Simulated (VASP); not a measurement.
# In (C2/c) in VASP: a series of runs

In is run at these levels: BLYP; tasks: single point.

Program: VASP 6.6.1. These are calculated values, not measurements. Logs are shortened: lines on timing, memory, paths and dates and some standing lists are left out, and cuts for length are marked.

### Step 1. The cell of the first run

The typed cell holds 2 atoms: a = 5.069 Å, b = 5.069 Å, c = 3.714 Å, α = 89.99°, β = 89.99°, γ = 143.83°.

### Step 2. Single point, BLYP (28.16 Å³/atom)

Contents of INCAR:

```
SYSTEM = In
PREC = Accurate
ENCUT = 500
EDIFF = 1E-6
ISMEAR = -1
SIGMA = 0.1
LREAL = .FALSE.
LASPH = .TRUE.
NELM = 120
ALGO = Normal
ISIF = 2
LWAVE = .FALSE.
LCHARG = .FALSE.
GGA = B5
ALDAX = 1.0
AGGAX = 1.0
AGGAC = 1.0
ALDAC = 0.0
NBANDS = 20
GGA_COMPAT = .FALSE.
```

Contents of KPOINTS:

```
regular mesh
0
G
  11 11 9
  0 0 0
```

Contents of POSCAR:

```
In
1.0
   -3.1866563948      3.6275360584      1.5421258783
    3.6275360584     -3.1866563948      1.5421258783
    2.5746629746      2.5746629746     -0.7346539669
In
2
Direct
    0.0067000097      0.9932999903      0.0000000000
    0.7432999903      0.2567000097      0.5000000000
```

Potentials or basis: VASP PAW PBE potentials, release 64 (In_d).

Launch:

```console
> cat potpaw_PBE.64/In_d/POTCAR > POTCAR
> mpirun -np 1 vasp_std > vasp.out
```

OUTCAR:

```text
SYSTEM = In
   PREC = Accurate
   ENCUT = 500
   EDIFF = 1E-6
   ISMEAR = -1
   LREAL = .FALSE.
   LASPH = .TRUE.
   NELM = 120
   ISIF = 2
   GGA = B5

 ion  position               nearest neighbor table
   1  0.007  0.993  0.000-   2 3.15   2 3.15   2 3.33   2 3.33   2 3.34   2 3.34
   2  0.743  0.257  0.500-   1 3.15   1 3.15   1 3.33   1 3.33   1 3.34   1 3.34

  LATTYP: Found a base centered monoclinic cell.
 ALAT       =     3.1466424413
 B/A-ratio  =     3.0625416022
 C/A-ratio  =     1.1804639577
 COS(beta)  =    -0.0003743353

  Lattice vectors:

 A1 = (   3.1866563948,  -3.6275360584,  -1.5421258783)
 A2 = (  -3.6275360584,   3.1866563948,  -1.5421258783)
 A3 = (   2.5746629746,   2.5746629746,  -0.7346539669)

Analysis of symmetry for initial positions (statically):
=====================================================================
 Subroutine PRICEL returns:
 Original cell was already a primitive cell.

 Routine SETGRP: Setting up the symmetry group for a
 base centered monoclinic supercell.

 Subroutine GETGRP returns: Found  4 space group operations
 (whereof  2 operations were pure point group operations)
 out of a pool of  4 trial point group operations.

The static configuration has the point symmetry C_2 .
 The point group associated with its full space group is C_2h.

Analysis of symmetry for dynamics (positions and initial velocities):
=====================================================================
 Subroutine PRICEL returns:
 Original cell was already a primitive cell.

 Routine SETGRP: Setting up the symmetry group for a
 base centered monoclinic supercell.

 Subroutine GETGRP returns: Found  4 space group operations
 (whereof  2 operations were pure point group operations)
 out of a pool of  4 trial point group operations.

The dynamic configuration has the point symmetry C_2 .
 The point group associated with its full space group is C_2h.

 Subroutine INISYM returns: Found  4 space group operations
 (whereof  2 operations are pure point group operations),
 and found     1 'primitive' translations

----------------------------------------------------------------------------------------

                                     Primitive cell

  volume of cell :      56.3180

  direct lattice vectors                    reciprocal lattice vectors
    -3.186656395  3.627536058  1.542125878    -0.028931530  0.117821003  0.311521404
     3.627536058 -3.186656395  1.542125878     0.117821003 -0.028931530  0.311521404
     2.574662975  2.574662975 -0.734653967     0.186589555  0.186589555 -0.053344245

  length of vectors
     5.068722626  5.068722626  3.714497990     0.334311842  0.334311842  0.269215402

  position of ions in fractional coordinates (direct lattice)
     0.006700010  0.993299990  0.000000000
     0.743299990  0.256700010  0.500000000

  ion indices of the primitive-cell ions
   primitive index   ion index
                 1           1
                 2           2

----------------------------------------------------------------------------------------

 KPOINTS: regular mesh

Automatic generation of k-mesh.
 Grid dimensions read from file:
 generate k-points for:   11   11    9

 Generating k-lattice:

  Cartesian coordinates                     Fractional coordinates (reciprocal lattice)
    -0.002630139  0.010711000  0.028320128     0.090909091  0.000000000  0.000000000
     0.010711000 -0.002630139  0.028320128     0.000000000  0.090909091  0.000000000
     0.020732173  0.020732173 -0.005927138    -0.000000000 -0.000000000  0.111111111

  Length of vectors
     0.030391986  0.030391986  0.029912822

  Shift w.r.t. Gamma in fractional coordinates (k-lattice)
     0.000000000  0.000000000  0.000000000

 Subroutine IBZKPT returns following result:
 ===========================================

 Found    300 irreducible k-points:

 Following reciprocal coordinates:
            Coordinates               Weight
  0.000000  0.000000  0.000000      1.000000
  0.090909  0.000000 -0.000000      4.000000
  0.181818  0.000000  0.000000      4.000000
  0.272727  0.000000  0.000000      4.000000
  0.363636  0.000000 -0.000000      4.000000
  0.454545  0.000000 -0.000000      4.000000
[... 16 lines left out ...]
 -0.272727  0.181818  0.000000      4.000000
 -0.181818  0.181818  0.000000      2.000000
 [... further k-points ...]
   k-points           NKPTS =    300   k-points in BZ     NKDIM =    300   number of bands    NBANDS=     20
   number of dos      NEDOS =    301   number of ions     NIONS =      2
   total plane-waves  NPLWV =  44800
   dimension x,y,z NGX =    40 NGY =   40 NGZ =   28
   dimension x,y,z NGXF=    80 NGYF=   80 NGZF=   56
   ions per type =               2
   NGX,Y,Z   is equivalent  to a cutoff of  13.12, 13.12, 12.53 a.u.
   NGXF,Y,Z  is equivalent  to a cutoff of  26.24, 26.24, 25.06 a.u.
 SYSTEM =  In
   PREC   = accura    normal or accurate (medium, high low for compatibility)
   ISTART =      0    job   : 0-new  1-cont  2-samecut
   ICHARG =      2    charge: 1-file 2-atom 10-const
   ISPIN  =      1    spin polarized calculation?
   LNONCOLLINEAR =      F non collinear calculations
   LSORBIT =      F    spin-orbit coupling
   LASPH  =      T    aspherical Exc in radial PAW
   ENCUT  =  500.0 eV  36.75 Ry    6.06 a.u.   9.24  9.24  6.77*2*pi/ulx,y,z
   NELM   =    120;   NELMIN=  2; NELMDL= -5     # of ELM steps
   EDIFF  = 0.1E-05   stopping-criterion for ELM
   LREAL  =      F    real-space projection
   EDIFFG = 0.1E-04   stopping-criterion for IOM
   NSW    =      0    number of steps for IOM
   IBRION =     -1    ionic relax: 0-MD 1-quasi-New 2-CG
   NFREE  =      0    steps in history (QN), initial steepest desc. (CG)
   ISIF   =      2    stress and relaxation
   ISYM   =      2    0-nonsym 1-usesym 2-fastsym
   POTIM  = 0.5000    time-step for ionic-motion
   TEBEG  =    0.0;   TEEND  =   0.0 temperature during run
   PSTRESS=    0.0 pullay stress
   NELECT =      26.0000    total number of electrons
   NUPDOWN=      -1.0000    fix difference up-down
   EMIN   =  10.00;   EMAX   =-10.00  energy-range for DOS
   EFERMI =   0.00;   METHOD = LEGACY
   ISMEAR =    -1;   SIGMA  =   0.10  broadening in eV -4-tet -1-fermi 0-gaus
   EFERMI_NEDOS =   21; number of points for ismear=-14 and -15
   IALGO  =     38    algorithm
   IMIX   =      4    mixing-type and parameters
     AMIX     =   0.40;   BMIX     =  1.00
     AMIX_MAG =   1.60;   BMIX_MAG =  1.00
  volume/ion in A,a.u.               =      28.16       190.03
  Fermi-wavevector in a.u.,A,eV,Ry     =   1.265271  2.391016 21.781722  1.600911
  Thomas-Fermi vector in A             =   2.398533
   LORBIT       =      0    0 simple, 1 ext, 2 COOP (PROOUT), +10 PAW based schemes
   GGA     = B5    functional components
   LHFCALC =     F    Hartree Fock is set to
   AEXX    =    0.0000 exact exchange contribution
   IVDW    =     0    specifies the selected vdW correction
   LEPSILON=     F    determine dielectric tensor
   LRPA    =     F    only Hartree local field effects (RPA)
 non-spin polarized calculation
  energy-cutoff  :      500.00
  volume of cell :       56.32
 maximum number of plane-waves:      1447
 NGX is ok and might be reduce to    40

 number of electron      26.0000010 magnetization

 Free energy of the ion-electron system (eV)
  ---------------------------------------------------
  ext. energy  EPLUGINS =         0.00000000
  ---------------------------------------------------
  free energy    TOTEN  =        -3.67616401 eV

  energy without entropy =       -3.64411107  energy(sigma->0) =       -3.66013754

 E-fermi :   7.1859     XC(G=0):  -9.2644

 val. band max:        7.1751567013   @ k =   0.2727   0.0909   0.1111
 cond. band min:       7.1912621032   @ k =  -0.1818  -0.1818   0.1111
 fundamental gap:      0.0161054019
 Fermi energy:         7.1859456246

 k-point     1 :       0.0000    0.0000    0.0000
  band No.  band energies     occupation
      1      -7.6953      2.00000
      2      -7.6839      2.00000
      3      -7.6764      2.00000
      4      -7.5938      2.00000
      5      -7.3143      2.00000
      6      -7.3082      2.00000
[... 12 lines left out ...]
     19      15.6584      0.00000
     20      17.8868      0.00000

 k-point     2 :       0.0909    0.0000   -0.0000
  band No.  band energies     occupation
      1      -7.6727      2.00000
      2      -7.6690      2.00000
      3      -7.6487      2.00000
      4      -7.5728      2.00000
      5      -7.3301      2.00000
      6      -7.3205      2.00000
[... 12 lines left out ...]
     19      15.8870      0.00000
     20      19.0376      0.00000

 k-point     3 :       0.1818    0.0000    0.0000
  band No.  band energies     occupation
      1      -7.6495      2.00000
      2      -7.6191      2.00000
      3      -7.5781      2.00000
      4      -7.4938      2.00000
      5      -7.3701      2.00000
      6      -7.3668      2.00000
[... 12 lines left out ...]
     19      16.0969      0.00000
     20      19.5801      0.00000

 k-point     4 :       0.2727    0.0000    0.0000
  band No.  band energies     occupation
      1      -7.6254      2.00000
      2      -7.5779      2.00000
      3      -7.4955      2.00000
      4      -7.4680      2.00000
      5      -7.4276      2.00000
      6      -7.3463      2.00000
[... 12 lines left out ...]
     19      16.3373      0.00000
     20      18.9058      0.00000

 k-point     5 :       0.3636    0.0000   -0.0000
  band No.  band energies     occupation
      1      -7.6062      2.00000
      2      -7.5577      2.00000
      3      -7.5121      2.00000
      4      -7.4847      2.00000
      5      -7.4605      2.00000
      6      -7.3686      2.00000
[... 12 lines left out ...]
     19      16.1769      0.00000
     20      17.2505      0.00000
[... 353 lines left out ...]
      6      -7.3811      2.00000
[... 12 lines left out ...]
     19      15.0555      0.00000
     20      16.8439      0.00000

 k-point    22 :      -0.3636    0.1818   -0.0000
  band No.  band energies     occupation
      1      -7.6314      2.00000
      2      -7.5845      2.00000
      3      -7.5651      2.00000
      4      -7.4568      2.00000
      5      -7.4138      2.00000
      6      -7.3954      2.00000
[... 12 lines left out ...]
     19      14.9602      0.00000
     20      18.9636      0.00000

 k-point    23 :      -0.2727    0.1818    0.0000
  band No.  band energies     occupation
      1      -7.7131      2.00000
      2      -7.6133      2.00000
      3      -7.6127      2.00000
      4      -7.5282      2.00000
      5      -7.3814      2.00000
      6      -7.3446      2.00000
[... 12 lines left out ...]
     19      15.6854      0.00000
     20      18.8623      0.00000

 k-point    24 :      -0.1818    0.1818    0.0000
  band No.  band energies     occupation
      1      -7.7371      2.00000
      2      -7.6463      2.00000
      3      -7.6370      2.00000
      4      -7.5618      2.00000
      5      -7.3562      2.00000
      6      -7.3292      2.00000
[... 12 lines left out ...]
     19      16.7914      0.00000
     20      17.3420      0.00000

 [... further k-points ...]

------------------------ aborting loop because EDIFF is reached ----------------------------------------

  FORCE on cell =-STRESS in cart. coord.  units (eV):
  Direction    XX          YY          ZZ          XY          YZ          ZX
  --------------------------------------------------------------------------------------
  -------------------------------------------------------------------------------------
  Total        1.3459174      1.3459174      1.3356561     -0.0325143      0.0030252      0.0030252
  in kB       38.2897106     38.2897106     37.9977912     -0.9249930      0.0860627      0.0860620
  external PRESSURE =      38.1924042 kB  Pullay stress =       0.0000000 kB

 VOLUME and BASIS-vectors are now :
 -----------------------------------------------------------------------------
  energy-cutoff  :      500.00
  volume of cell :       56.32
      direct lattice vectors                 reciprocal lattice vectors
    -3.186656395  3.627536058  1.542125878    -0.028931530  0.117821003  0.311521404
     3.627536058 -3.186656395  1.542125878     0.117821003 -0.028931530  0.311521404
     2.574662975  2.574662975 -0.734653967     0.186589555  0.186589555 -0.053344245

 POSITION                                       TOTAL-FORCE (eV/Angst)
 -----------------------------------------------------------------------------------
      3.58188     -3.14100      1.54213        -0.006442      0.006442      0.000000
     -0.15012      3.16566      1.17480         0.006442     -0.006442     -0.000000
 -----------------------------------------------------------------------------------
    total drift:                               -0.000000     -0.000000      0.000000

  FREE ENERGIE OF THE ION-ELECTRON SYSTEM (eV)
  ---------------------------------------------------
  free  energy   TOTEN  =        -3.6761640086 eV

  energy  without entropy=       -3.6441110712  energy(sigma->0) =       -3.66013754
```

It took 7.9 min on 1 thread of Oxide Virtual Turin-like, shared host; peak memory 0.35 GiB.

Results:

| Property | Result |
| --- | --- |
| Free energy | -3.6762 eV |
| Pressure | 3.8 GPa |
| Largest force | 0.009 eV/Å |
| Band gap on the k mesh | zero (bands 13 and 14 overlap by 6.43 eV) |

Forces on the atoms (eV/Å):
```
In  -0.006  0.006  0.000
In   0.006 -0.006  0.000
```

Caveat: the cell stands under pressure; the PAW data sets were made with another functional, which shifts forces and pressure a little; spin-orbit coupling is left out, which moves the levels of the heavy elements.

### Step 3. Single point, BLYP (29.44 Å³/atom)

This run uses another cell than the first one, of 29.44 Å³/atom.

Contents of INCAR:

```
SYSTEM = In
AGGAC = 1.0
AGGAX = 1.0
ALDAC = 0.0
ALDAX = 1.0
ALGO = Normal
EDIFF = 1E-6
ENCUT = 500
GGA = B5
GGA_COMPAT = .False.
ISIF = 2
ISMEAR = -1
LASPH = .True.
LCHARG = .False.
LREAL = .False.
LWAVE = .False.
NBANDS = 20
NELM = 120
PREC = Accurate
SIGMA = 0.1
```

Contents of KPOINTS:

```
k-points
0
Gamma
  11 11 9
  0 0 0
```

Contents of POSCAR:

```
In
1.0
   -3.2342254436      3.6816863710      1.5651460763
    3.6816863710     -3.2342254436      1.5651460763
    2.6130964464      2.6130964464     -0.7456205683
In
2
Direct
    0.0067000097      0.9932999903      0.0000000000
    0.7432999903      0.2567000097      0.5000000000
```

Potentials or basis: VASP PAW PBE potentials, release 64 (In_d).

Launch:

```console
> cat potpaw_PBE.64/In_d/POTCAR > POTCAR
> mpirun -np 1 vasp_std > vasp.out
```

It took 5.5 min on 1 thread of Oxide Virtual Turin-like, shared host; peak memory 0.36 GiB.

It converged, with:

| Property | Result |
| --- | --- |
| Free energy | -3.7255 eV |
| Pressure | 2.2 GPa |
| Largest force | 0.008 eV/Å |
| Band gap on the k mesh | zero (bands 13 and 14 overlap by 6.18 eV) |

Forces in eV/Å, atoms in the order of the input:
```
In  -0.005  0.005  0.000
In   0.005 -0.005  0.000
```

Levels at points of the mesh, in eV from the Fermi level:
```
           k point  band 10  band 11  band 12  band 13  band 14  band 15  band 16  band 17
(0.00, 0.00, 0.00)   -14.30    -8.88    -2.54    -1.84     1.78     5.52     7.45     7.55
```

Caveat: the PAW data sets were made with another functional, which shifts forces and pressure a little; spin-orbit coupling is left out, which moves the levels of the heavy elements.

The gap in the log of VASP goes by the Fermi energy; the results here count the filled bands.